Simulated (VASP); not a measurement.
# Al15N16 (a cell with a defect) in VASP: a series of runs

Al15N16 (a cell with a defect) is run at these levels: LDA, PBE; tasks: single point.

Program: VASP 6.6.1. These are calculated values, not measurements. Logs are shortened: lines on timing, memory, paths and dates and some standing lists are left out, and cuts for length are marked.

## 1. The cell of the first run

The cell holds a defect, 31 atoms: a = 6.260 Å, b = 6.260 Å, c = 10.036 Å, α = 90.00°, β = 90.00°, γ = 120.00°.

## 2. Single point, LDA

INCAR

```
SYSTEM = Al15N16
PREC     = Accurate       ! precision mode
ENCUT    = 520            ! plane-wave cutoff, eV
EDIFF    = 1E-6           ! SCF threshold, eV
ISMEAR   = -1             ! smearing method
SIGMA    = 0.01           ! smearing width, eV
LREAL    = Auto         
LASPH    = .True.         ! aspherical terms in the spheres
NELM     = 120            ! most SCF steps
ALGO     = Normal         ! electronic algorithm
ISIF     = 2              ! what is computed and relaxed
LWAVE    = .False.        ! write WAVECAR
LCHARG   = .False.        ! write CHGCAR
GGA      = CA             ! functional
NELECT   = 128.0        
NBANDS   = 84             ! bands
GGA_COMPAT= .False.
```

KPOINTS

```
Automatic mesh
0
Gamma
  1 1 1
  0.25 0.25 0.25
```

POSCAR

```
Al15N16
1.0
    6.2604124000      0.0000000600      0.0000000000
   -3.1302062500      5.4216761500      0.0000000000
    0.0000000000      0.0000000000     10.0361163400
Al N
15 16
Direct
    0.1689359000      0.3321724100      0.4911523500
    0.3334126300      0.1676155400      0.7383411200
    0.1684385600      0.3326349300      1.0067432400
    0.3249643400      0.6625607600      0.2418263400
    0.1694238200      0.8392943900      0.4916325900
    0.3318931700      0.6665163500      0.7486517100
    0.1691096000      0.8394171300      1.0065773200
    0.8389649800      0.1762873800      0.2418042500
    0.6617194100      0.3315050500      0.4915468000
    0.8345895700      0.1691938600      0.7487003000
    0.6614940100      0.3317831800      1.0066432100
    0.8378590000      0.6632167300      0.2420549200
    0.6668619000      0.8342007500      0.4935877000
    0.8344679100      0.6664718700      0.7484145800
    0.6664510100      0.8346483400      1.0002727800
    0.3323183700      0.1687645000      0.4640443200
    0.1632409900      0.3381971700      0.1865291900
    0.3314450500      0.1694964300      0.9307269500
    0.1646218100      0.3363957100      0.6873280700
    0.3330191900      0.6692817700      0.4376244400
    0.1601555700      0.8178626000      0.1858569300
    0.3341060900      0.6704861500      0.9356551000
    0.1649410300      0.8263091200      0.6876388500
    0.8319672300      0.1680307400      0.4376078500
    0.6832355900      0.3407029500      0.1859340700
    0.8306125900      0.1669518700      0.9357213000
    0.6746218700      0.3359280200      0.6876674400
    0.8319376600      0.6688968600      0.4389393900
    0.6680521700      0.8331345600      0.1874724400
    0.8309417200      0.6700046700      0.9354808100
    0.6680194900      0.8329568500      0.6858387700
```

Potentials or basis: VASP PAW LDA potentials, release 64 (Al, N).

On the command line:

```
> cat potpaw_LDA.64/Al/POTCAR potpaw_LDA.64/N/POTCAR > POTCAR
> mpirun -np 1 vasp_std > vasp.out
```

OUTCAR:

```text
SYSTEM = Al15N16
   PREC = Accurate
   ENCUT = 520
   EDIFF = 1E-6
   ISMEAR = -1
   LREAL = Auto
   LASPH = .True.
   NELM = 120
   ISIF = 2
   GGA = CA
   NELECT = 128.0

 ion  position               nearest neighbor table
   1  0.169  0.332  0.491-  16 1.79  24 1.90  20 1.91  19 1.97   2 3.06   8 3.08   4 3.08   9 3.09
                             5 3.09  13 3.13  13 3.13   6 3.16  10 3.16   5 3.17   9 3.17
   2  0.333  0.168  0.738-  19 1.90  27 1.92  23 1.92  18 1.93   5 3.05   9 3.05   1 3.06  10 3.13
                             6 3.13  14 3.13  14 3.13   6 3.13  10 3.13   7 3.23  11 3.23   3 3.23
   3  0.168  0.333  0.007-  17 1.81  18 1.93  26 1.97  22 1.97   8 2.96   4 2.96  11 3.09   7 3.09
                            15 3.13  15 3.13  10 3.16   6 3.16   7 3.17  11 3.17   2 3.23
   4  0.325  0.663  0.242-  21 1.82  17 1.84  29 1.94  20 1.97   3 2.96   7 2.97   8 3.04  15 3.05
                            12 3.05   1 3.08   5 3.09  13 3.13  12 3.21   8 3.22
   5  0.169  0.839  0.492-  16 1.81  20 1.89  28 1.90  23 1.97   2 3.05   9 3.08  12 3.08   1 3.09
                             4 3.09  13 3.13  13 3.13  14 3.15   6 3.16   1 3.17   9 3.18
   6  0.332  0.667  0.749-  23 1.87  22 1.88  19 1.89  31 1.93  15 3.11  10 3.11  14 3.11   2 3.13
                             2 3.13  13 3.14  14 3.15  10 3.15   5 3.16   1 3.16   3 3.16   7 3.16
   7  0.169  0.839  0.007-  21 1.80  18 1.94  22 1.95  30 1.97  12 2.97   4 2.97  11 3.08   3 3.09
                            15 3.13  15 3.13  14 3.16   6 3.16   3 3.17  11 3.18   2 3.23
   8  0.839  0.176  0.242-  25 1.82  17 1.84  29 1.94  24 1.97   3 2.96  11 2.97   4 3.04  15 3.05
                            12 3.05   1 3.08   9 3.09  13 3.13  12 3.21   4 3.22
   9  0.662  0.332  0.492-  16 1.81  24 1.89  28 1.90  27 1.97   2 3.05   5 3.08  12 3.08   1 3.09
[... 15 lines left out ...]
  18  0.331  0.169  0.931-   3 1.93   2 1.93   7 1.94  11 1.94
  19  0.165  0.336  0.687-  10 1.89   6 1.89   2 1.90   1 1.97
  20  0.333  0.669  0.438-   5 1.89  13 1.90   1 1.91   4 1.97
  21  0.160  0.818  0.186-   7 1.80   4 1.82  12 1.84
  22  0.334  0.670  0.936-   6 1.88  15 1.92   7 1.95   3 1.97
  23  0.165  0.826  0.688-   6 1.87  14 1.89   2 1.92   5 1.97
  24  0.832  0.168  0.438-   9 1.89  13 1.90   1 1.90   8 1.97
  25  0.683  0.341  0.186-  11 1.80   8 1.82  12 1.84
  26  0.831  0.167  0.936-  10 1.88  15 1.91  11 1.95   3 1.97
  27  0.675  0.336  0.688-  10 1.87  14 1.89   2 1.92   9 1.97
  28  0.832  0.669  0.439-  13 1.87   9 1.90   5 1.90  12 1.98
  29  0.668  0.833  0.187-  15 1.88  12 1.92   4 1.94   8 1.94
  30  0.831  0.670  0.935-  14 1.88  15 1.90   7 1.97  11 1.97
  31  0.668  0.833  0.686-  14 1.91   6 1.93  10 1.93  13 1.93

  LATTYP: Found a hexagonal cell.
 ALAT       =     6.2604124000
 C/A-ratio  =     1.6031078624

  Lattice vectors:

 A1 = (   6.2604124000,   0.0000000600,   0.0000000000)
 A2 = (  -3.1302062500,   5.4216761500,   0.0000000000)
 A3 = (   0.0000000000,   0.0000000000,  10.0361163400)

Analysis of symmetry for initial positions (statically):
=====================================================================
 Subroutine PRICEL returns:
 Original cell was already a primitive cell.

 Routine SETGRP: Setting up the symmetry group for a
 hexagonal supercell.

 Subroutine GETGRP returns: Found  1 space group operations
 (whereof  1 operations were pure point group operations)
 out of a pool of 24 trial point group operations.

The static configuration has the point symmetry C_1 .

Analysis of symmetry for dynamics (positions and initial velocities):
=====================================================================
 Subroutine PRICEL returns:
 Original cell was already a primitive cell.

 Routine SETGRP: Setting up the symmetry group for a
 hexagonal supercell.

 Subroutine GETGRP returns: Found  1 space group operations
 (whereof  1 operations were pure point group operations)
 out of a pool of 24 trial point group operations.

The dynamic configuration has the point symmetry C_1 .

 Subroutine INISYM returns: Found  1 space group operations
 (whereof  1 operations are pure point group operations),
 and found     1 'primitive' translations

----------------------------------------------------------------------------------------

                                     Primitive cell

  volume of cell :     340.6451

  direct lattice vectors                    reciprocal lattice vectors
     6.260412400  0.000000060  0.000000000     0.159733885  0.092222403  0.000000000
    -3.130206250  5.421676150  0.000000000    -0.000000002  0.184444804  0.000000000
     0.000000000  0.000000000 10.036116340     0.000000000  0.000000000  0.099640136

  length of vectors
     6.260412400  6.260412402 10.036116340     0.184444804  0.184444804  0.099640136

[... 78 lines left out ...]
     0.159733885  0.092222403  0.000000000     1.000000000  0.000000000  0.000000000
    -0.000000002  0.184444804  0.000000000     0.000000000  1.000000000  0.000000000
     0.000000000  0.000000000  0.099640136     0.000000000  0.000000000  1.000000000

  Length of vectors
     0.184444804  0.184444804  0.099640136

  Shift w.r.t. Gamma in fractional coordinates (k-lattice)
     0.250000000  0.250000000  0.250000000

 Subroutine IBZKPT returns following result:
 ===========================================

 Found      6 irreducible k-points:

 Following reciprocal coordinates:
            Coordinates               Weight
  0.250000  0.250000  0.250000      2.000000
 -0.250000  0.500000  0.250000      2.000000
  0.500000  0.250000  0.250000      2.000000
 -0.250000 -0.250000  0.250000      2.000000
  0.250000  0.500000  0.250000      2.000000
  0.500000 -0.250000  0.250000      2.000000
   k-points           NKPTS =      6   k-points in BZ     NKDIM =      6   number of bands    NBANDS=     84
   number of dos      NEDOS =    301   number of ions     NIONS =     31
   total plane-waves  NPLWV = 184320
   dimension x,y,z NGX =    48 NGY =   48 NGZ =   80
   dimension x,y,z NGXF=    96 NGYF=   96 NGZF=  160
   ions per type =              15  16
   NGX,Y,Z   is equivalent  to a cutoff of  12.75, 12.75, 13.25 a.u.
   NGXF,Y,Z  is equivalent  to a cutoff of  25.49, 25.49, 26.50 a.u.
 SYSTEM =  Al15N16
   PREC   = accura    normal or accurate (medium, high low for compatibility)
   ISTART =      0    job   : 0-new  1-cont  2-samecut
   ICHARG =      2    charge: 1-file 2-atom 10-const
   ISPIN  =      1    spin polarized calculation?
   LNONCOLLINEAR =      F non collinear calculations
   LSORBIT =      F    spin-orbit coupling
   LASPH  =      T    aspherical Exc in radial PAW
   ENCUT  =  520.0 eV  38.22 Ry    6.18 a.u.  11.64 11.64 18.66*2*pi/ulx,y,z
   NELM   =    120;   NELMIN=  2; NELMDL= -5     # of ELM steps
   EDIFF  = 0.1E-05   stopping-criterion for ELM
   LREAL  =      T    real-space projection
   EDIFFG = 0.1E-04   stopping-criterion for IOM
   NSW    =      0    number of steps for IOM
   IBRION =     -1    ionic relax: 0-MD 1-quasi-New 2-CG
   NFREE  =      0    steps in history (QN), initial steepest desc. (CG)
   ISIF   =      2    stress and relaxation
   ISYM   =      2    0-nonsym 1-usesym 2-fastsym
   POTIM  = 0.5000    time-step for ionic-motion
   TEBEG  =    0.0;   TEEND  =   0.0 temperature during run
   PSTRESS=    0.0 pullay stress
   NELECT =     128.0000    total number of electrons
   NUPDOWN=      -1.0000    fix difference up-down
   EMIN   =  10.00;   EMAX   =-10.00  energy-range for DOS
   EFERMI =   0.00;   METHOD = LEGACY
   ISMEAR =    -1;   SIGMA  =   0.01  broadening in eV -4-tet -1-fermi 0-gaus
   EFERMI_NEDOS =   21; number of points for ismear=-14 and -15
   IALGO  =     38    algorithm
   IMIX   =      4    mixing-type and parameters
     AMIX     =   0.40;   BMIX     =  1.00
     AMIX_MAG =   1.60;   BMIX_MAG =  1.00
  volume/ion in A,a.u.               =      10.99        74.15
  Fermi-wavevector in a.u.,A,eV,Ry     =   1.181347  2.232422 18.988023  1.395580
  Thomas-Fermi vector in A             =   2.317622
   LORBIT       =      0    0 simple, 1 ext, 2 COOP (PROOUT), +10 PAW based schemes
   GGA     = CA    functional components
   LHFCALC =     F    Hartree Fock is set to
   AEXX    =    0.0000 exact exchange contribution
   IVDW    =     0    specifies the selected vdW correction
   LEPSILON=     F    determine dielectric tensor
   LRPA    =     F    only Hartree local field effects (RPA)
 non-spin polarized calculation
  energy-cutoff  :      520.00
  volume of cell :      340.65
 maximum number of plane-waves:      9150
 NGX is ok and might be reduce to    48

 number of electron     128.0000001 magnetization

 Free energy of the ion-electron system (eV)
  ---------------------------------------------------
  ext. energy  EPLUGINS =         0.00000000
  ---------------------------------------------------
  free energy    TOTEN  =      -232.74799085 eV

  energy without entropy =     -232.74799085  energy(sigma->0) =     -232.74799085

 E-fermi :   7.0639     XC(G=0): -11.0910

 val. band max:        6.8219855698   @ k =  -0.2500   0.5000   0.2500
 cond. band min:      10.3100367330   @ k =   0.5000   0.2500   0.2500
 fundamental gap:      3.4880511632
 Fermi energy:         7.0639319677

 k-point     1 :       0.2500    0.2500    0.2500
  band No.  band energies     occupation
      1      -9.4977      2.00000
      2      -8.9092      2.00000
      3      -8.8235      2.00000
      4      -8.7606      2.00000
      5      -8.3310      2.00000
      6      -8.2052      2.00000
[... 463 lines left out ...]
     75      12.1912      0.00000
     76      12.3649      0.00000
 [bands above 76 left out]

------------------------ aborting loop because EDIFF is reached ----------------------------------------

  FORCE on cell =-STRESS in cart. coord.  units (eV):
  Direction    XX          YY          ZZ          XY          YZ          ZX
  --------------------------------------------------------------------------------------
  -------------------------------------------------------------------------------------
  Total       13.4318083     11.4473484     18.1266555     -1.6708185      0.0020137     -0.0152926
  in kB       63.1746528     53.8410200     85.2562169     -7.8584638      0.0094711     -0.0719268
  external PRESSURE =      67.4239633 kB  Pullay stress =       0.0000000 kB

 VOLUME and BASIS-vectors are now :
 -----------------------------------------------------------------------------
  energy-cutoff  :      520.00
  volume of cell :      340.65
      direct lattice vectors                 reciprocal lattice vectors
     6.260412400  0.000000060  0.000000000     0.159733885  0.092222403  0.000000000
    -3.130206250  5.421676150  0.000000000    -0.000000002  0.184444804  0.000000000
     0.000000000  0.000000000 10.036116340     0.000000000  0.000000000  0.099640136

 POSITION                                       TOTAL-FORCE (eV/Angst)
 -----------------------------------------------------------------------------------
      0.01784      1.80093      4.92926        -0.141258      0.084887      0.018084
      1.56263      0.90876      7.41008         0.112543     -0.068116      0.001978
      0.01328      1.80344      0.06768        -0.054928      0.035828      0.030035
     -0.03954      3.59219      2.42700         0.139901     -0.120765      0.013779
     -1.56650      4.55038      4.93408        -0.115040      0.100584     -0.002812
     -0.00855      3.61364      7.51356         0.096373     -0.080928      0.004228
[... 23 lines left out ...]
      3.10479      3.63255      9.38859         0.134272     -0.078657     -0.004006
      1.57475      4.51602      6.88316        -0.155904      0.095395      0.003883
 -----------------------------------------------------------------------------------
    total drift:                                0.001293      0.000158      0.011956

  FREE ENERGIE OF THE ION-ELECTRON SYSTEM (eV)
  ---------------------------------------------------
  free  energy   TOTEN  =      -232.7479908465 eV

  energy  without entropy=     -232.7479908465  energy(sigma->0) =     -232.74799085
```

It took 9.1 min on 1 thread of Intel Xeon (Emerald Rapids), shared host; peak memory 0.39 GiB.

Results:

| Item | Value |
| --- | --- |
| Free energy | -232.7480 eV |
| Largest force | 0.471 eV/Å |

Forces in eV/Å, atoms in the order of the input:
```
Al  -0.141  0.085  0.018
Al   0.113 -0.068  0.002
Al  -0.055  0.036  0.030
Al   0.140 -0.121  0.014
Al  -0.115  0.101 -0.003
Al   0.096 -0.081  0.004
Al  -0.123  0.046  0.007
Al   0.166 -0.067  0.017
Al  -0.138  0.047  0.004
Al   0.116 -0.051  0.002
Al  -0.101  0.086  0.009
Al   0.078 -0.057  0.037
Al  -0.157  0.092 -0.003
Al   0.120 -0.072  0.017
Al  -0.078  0.040  0.021
N    0.239 -0.147  0.211
N   -0.402  0.233 -0.080
N    0.185 -0.105  0.003
N   -0.183  0.108  0.050
N    0.185 -0.108  0.076
N   -0.131 -0.138 -0.132
N    0.158 -0.080 -0.003
N   -0.190  0.124 -0.021
N    0.175 -0.106  0.077
N    0.048  0.200 -0.136
N    0.146 -0.096 -0.011
N   -0.199  0.110 -0.028
N    0.198 -0.102 -0.119
N   -0.130  0.076 -0.063
N    0.134 -0.079 -0.004
N   -0.156  0.095  0.004
```

Levels at points of the mesh, in eV from the Fermi level:
```tsv
k point	band 60	band 61	band 62	band 63	band 64	band 65	band 66	band 67	band 68	band 69
(0.25, 0.25, 0.25)	-2.27	-1.96	-1.47	-0.74	-0.25	3.30	3.82	3.92	3.96	4.11
```

Caveat: the k points lie up to 0.58 Å⁻¹ apart; the cell carries a net charge on a neutralising background, which shifts energy and pressure; the cell is charged against a uniform background, so pressure and absolute levels hang on convention.

## 3. Single point, PBE

INCAR

```
PREC = Accurate ; ENCUT = 520
EDIFF = 1E-6 ; ISMEAR = -1
SIGMA = 0.01 ; LREAL = Auto
LASPH = True ; NELM = 120
ALGO = Normal ; ISIF = 2
LWAVE = False ; LCHARG = False
GGA = PE ; NELECT = 128.0
NBANDS = 84 ; GGA_COMPAT = False
```

KPOINTS is that of step 2.

POSCAR

```
Al15N16
1.0
    6.2604124000      0.0000000600      0.0000000000
   -3.1302062500      5.4216761500      0.0000000000
    0.0000000000      0.0000000000     10.0361163400
Al N
15 16
Direct
    0.1689358378      0.3321723652      0.4911523375
    0.3334125557      0.1676155039      0.7383410822
    0.1684385853      0.3326349527      1.0067432120
    0.3249643579      0.6625607803      0.2418263119
    0.1694237143      0.8392943186      0.4916326030
    0.3318931113      0.6665163835      0.7486517439
    0.1691096000      0.8394171588      1.0065773112
    0.8389649828      0.1762873553      0.2418042914
    0.6617193690      0.3315050384      0.4915468128
    0.8345895020      0.1691937926      0.7487002687
    0.6614940874      0.3317831812      1.0066431733
    0.8378590100      0.6632166604      0.2420548863
    0.6668618507      0.8342006853      0.4935877417
    0.8344679642      0.6664719268      0.7484146004
    0.6664510517      0.8346483329      1.0002727808
    0.3323182691      0.1687644106      0.4640443417
    0.1632410288      0.3381972548      0.1865292247
    0.3314450844      0.1694964721      0.9307269549
    0.1646217716      0.3363957823      0.6873280227
    0.3330191094      0.6692817645      0.4376244606
    0.1601555081      0.8178625701      0.1858569527
    0.3341061141      0.6704861890      0.9356550564
    0.1649410041      0.8263090355      0.6876388003
    0.8319671874      0.1680306837      0.4376078207
    0.6832355719      0.3407029317      0.1859340742
    0.8306126565      0.1669518660      0.9357213171
    0.6746218512      0.3359280247      0.6876673970
    0.8319376875      0.6688968226      0.4389394115
    0.6680521741      0.8331345943      0.1874724182
    0.8309416774      0.6700045981      0.9354807858
    0.6680194980      0.8329567896      0.6858388013
```

Potentials or basis: VASP PAW PBE potentials, release 64 (Al, N).

On the command line:

```
> cat potpaw_PBE.64/Al/POTCAR potpaw_PBE.64/N/POTCAR > POTCAR
> mpirun -np 1 vasp_std > vasp.out
```

Run time: 8.3 min. Hardware: 1 thread of Intel Xeon 8481C, shared host; peak memory 0.46 GiB.

It converged, with:

* Free energy: -208.8667 eV
* Largest force: 0.286 eV/Å

Forces on the atoms (eV/Å):
```
Al  -0.161  0.098  0.010
Al   0.117 -0.070 -0.018
Al  -0.064  0.041  0.009
Al   0.142 -0.125  0.000
Al  -0.118  0.084 -0.011
Al   0.113 -0.077 -0.001
Al  -0.128  0.048 -0.017
Al   0.169 -0.066  0.006
Al  -0.127  0.059 -0.003
Al   0.121 -0.068 -0.003
Al  -0.106  0.090 -0.015
Al   0.081 -0.060  0.027
Al  -0.162  0.094  0.000
Al   0.112 -0.066  0.011
Al  -0.081  0.041  0.009
N    0.243 -0.150  0.015
N   -0.176  0.103  0.039
N    0.188 -0.107  0.010
N   -0.192  0.114  0.050
N    0.189 -0.108  0.064
N   -0.133  0.116 -0.017
N    0.149 -0.088 -0.006
N   -0.193  0.118 -0.022
N    0.177 -0.110  0.065
N   -0.173  0.074 -0.021
N    0.148 -0.084 -0.014
N   -0.195  0.115 -0.028
N    0.202 -0.104 -0.134
N   -0.133  0.077  0.002
N    0.149 -0.087 -0.006
N   -0.159  0.097 -0.001
```

Levels at points of the mesh, in eV from the Fermi level:
```tsv
k point	band 62	band 63	band 64	band 65	band 66	band 67
(0.25, 0.25, 0.25)	-1.51	-0.77	-0.28	3.38	3.81	3.97
```

Caveat: the k points lie up to 0.58 Å⁻¹ apart; the cell carries a net charge on a neutralising background, which shifts energy and pressure; the cell is charged against a uniform background, so pressure and absolute levels hang on convention.

(Part 1 of 2 ends here.)
